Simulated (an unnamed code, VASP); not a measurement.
Rh in VASP and in the unnamed code

```xyz
2
Lattice="2.7310 0.0000 0.0000 -1.3655 2.3651 0.0000 0.0000 0.0000 4.4285" Properties=species:S:1:pos:R:3 pbc="T T T"
Rh    1.3655    0.7884    3.3214
Rh    0.0000    1.5767    1.1071
```

Alike in both runs: task single point; functional r2SCAN; k mesh 6 × 6 × 3; no spin polarisation.

|  | VASP | unnamed code |
| --- | --- | --- |
| version | VASP 6.6.1 | unnamed code |
| potentials or method | VASP PAW PBE potentials, release 64 (Rh_pv), cutoff 550 eV | plane waves, PAW |
| occupations | methfessel-paxton of order 1, width 0.15 eV | cold, width 0.15 eV |
| valence electrons in the cell | 30 | 34 |

The unnamed code gave:

| Item | Value |
| --- | --- |
| pressure (GPa) | -9.4 |
| traceless stress, the component that is largest in VASP (GPa) | -7.62 |

Q: Estimate VASP's values.

A: Pressure (GPa): -8.5; traceless stress, the component that is largest in VASP (GPa): -7.37.

VASP's potentials were made for PBE, not for r2SCAN. VASP's potentials hold 30 valence electrons a cell and the unnamed code's 34, so a difference there can come from the potentials and not from the codes.

The k mesh is coarse, so the values compare programs but aren't converged.
